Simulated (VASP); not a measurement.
Input of a VASP 6.6.1 run:

File INCAR:

```
SYSTEM = Ga2PdS2
PREC     = Accurate       ! precision mode
ENCUT    = 500            ! plane-wave cutoff, eV
EDIFF    = 1E-6           ! SCF threshold, eV
ISMEAR   = 0              ! smearing method
SIGMA    = 0.15           ! smearing width, eV
LREAL    = .FALSE.        ! projectors in reciprocal space
LASPH    = .TRUE.         ! aspherical terms in the spheres
NELM     = 120            ! most SCF steps
ALGO     = Normal         ! electronic algorithm
ISIF     = 2              ! what is computed and relaxed
LWAVE    = .FALSE.        ! write WAVECAR
LCHARG   = .FALSE.        ! write CHGCAR
GGA      = PE             ! functional
NBANDS   = 32             ! bands
GGA_COMPAT= .FALSE.
```

File KPOINTS:

```
Automatic mesh
0
G
  3 3 2
  0 0 0
```

The input POSCAR:

```
Ga2PdS2
1.0
    4.7242277111     -0.0000000030      0.0000000000
   -2.3621138530      4.0913012126      0.0000000000
    0.0000000000      0.0000000000      6.7960188582
Ga Pd S
2 1 2
Direct
    0.3333333333      0.6666666667      0.5000000000
    0.6666666667      0.3333333333      0.5000000000
    0.0000000000      0.0000000000      0.5000000000
    0.0000000000      0.0000000000      0.1486822736
    0.0000000000      0.0000000000      0.8513177264
```

Potentials or basis: VASP PAW PBE potentials, release 64 (Ga_d, Pd, S).

Run with:

```console
$ cat potpaw_PBE.64/Ga_d/POTCAR potpaw_PBE.64/Pd/POTCAR potpaw_PBE.64/S/POTCAR > POTCAR
$ mpirun -np 1 vasp_std > vasp.out
```

Q: What does it give for the largest force?

A: 0.158 eV/Å.

Q: What does it give for the band gap on the k mesh?

A: Zero (bands 24 and 25 overlap by 0.68 eV).

Q: What does it give for the pressure?

A: -0.1 GPa.

Forces on the atoms (eV/Å):
```
Ga   0.000  0.000  0.000
Ga   0.000  0.000  0.000
Pd   0.000  0.000  0.000
S    0.000  0.000 -0.158
S    0.000  0.000  0.158
```

Caveat: the k points lie up to 0.51 Å⁻¹ apart, too coarse for converged energies and pressures of a metal.

The PBE single point behind this (5 atoms in its input) took 27 s of wall time on one MPI rank of Intel Xeon 8481C. The host was shared with other jobs.
